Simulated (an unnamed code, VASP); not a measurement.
# Two plane-wave programs on TiO

```
CELL_PARAMETERS angstrom
4.95626 0.00000 0.00000
-2.47813 4.29225 0.00000
0.00000 0.00000 2.83857
ATOMIC_POSITIONS crystal
Ti 0.66321 0.33032 0.50791
Ti 0.32988 0.66365 0.50791
Ti 0.99654 0.99699 0.00790
O 0.60170 0.60215 0.00791
O 0.39138 0.99699 0.00791
O 0.99654 0.39183 0.00790
```

Alike in both runs: functional PBEsol; k mesh 6 × 6 × 8; occupations gaussian, width 0.1 eV; no spin polarisation.

The unnamed code relaxed the structure, and its values are those at the end. VASP's run is a single point on that final structure, the one shown.

```csv
,VASP,unnamed code
version,VASP 6.6.1,unnamed code
potentials or method,"VASP PAW PBE potentials, release 64 (Ti_sv, O), cutoff 520 eV","scalar-relativistic, plane waves, PAW"
valence electrons in the cell,54,54
```

The unnamed code gave:

```
gap on the k mesh at the Fermi level (eV) : none
pressure (GPa)                            : 0.0
rms of the force components (eV/Å)        : 0.000
```

Which values does VASP return?

gap on the k mesh at the Fermi level (eV): none; pressure (GPa): 0.8; rms of the force components (eV/Å): 0.004.

VASP's potentials were made for PBE, not for PBEsol. A gap of «none» marks a metal or a gap that the smearing closes. The functional is the same, so the differences come from potentials, cutoffs and numerics.

How long it took:

- unnamed code: 5.1 min of wall time on 1 thread of an Intel Xeon at 2.7 GHz, started by `dft run input.yaml --threads 1 --pin off --max-ram 2560MiB --backend cpu --events-out ev --progress --plain --runs-dir out`.

Each time is that of a single run on a host shared with other jobs, which can slow it. The unnamed code's time covers its whole relaxation, of 9 steps. The unnamed code was a development build. These times show the scale of the cost.
